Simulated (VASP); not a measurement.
Set up this calculation in VASP 6.6.1, as the native input.

| Property | Result |
| --- | --- |
| Task | single point |
| Functional | PBE |
| Potentials or basis | VASP PAW PBE potentials, release 64 (Ni, O) |
| Cutoff | 520 eV |
| k mesh | 45 × 45 × 45 |
| Occupations | fermi-dirac, width 0.0612256 eV |
| Spin | no spin polarisation |
| Dipole correction | no |
| Further INCAR settings | ALGO = Normal; EDIFF = 1e-07; NBANDS = 15 |

The structure of NiO (rock salt type) lies in POSCAR:

```
NiO
1.0
    0.0000000000      2.0798302424      2.0798302424
    2.0798302424      0.0000000000      2.0798302424
    2.0798302424      2.0798302424      0.0000000000
Ni O
1 1
Direct
    0.0000000000      0.0000000000      0.0000000000
    0.5000000000      0.5000000000      0.5000000000
```

The input as run:

INCAR

```
SYSTEM = NiO
  PREC = Accurate
  ENCUT = 520
  EDIFF = 1E-7
  ISMEAR = -1
  SIGMA = 0.06122561905347299
  LREAL = .FALSE.
  LASPH = .TRUE.
  NELM = 60
  ALGO = Normal
  ISIF = 2
  LWAVE = .FALSE.
  LCHARG = .TRUE.
  GGA = PE
  LELF = .TRUE.
  LVHAR = .TRUE.
  NBANDS = 15
```

KPOINTS

```
Automatic mesh
0
G
  45 45 45
  0 0 0
```

Potentials or basis: VASP PAW PBE potentials, release 64 (Ni, O).

Run with:

```console
$ cat potpaw_PBE.64/Ni/POTCAR potpaw_PBE.64/O/POTCAR > POTCAR
$ mpirun -np 1 vasp_std > vasp.out
```

Results of the run:

* Pressure: 0.2 GPa
* Band gap on the k mesh: zero (band 8 reaches 9.35 eV, above the bottom of band 9 at 6.48 eV)

Caveat: the run has no spin polarisation; semilocal functionals often make such compounds metallic where correlation or magnetic order opens a gap, which also shifts bond lengths.

It took 10 min on 1 thread of Oxide Virtual Turin-like Processor, on a shared host, peak memory 0.69 GiB.
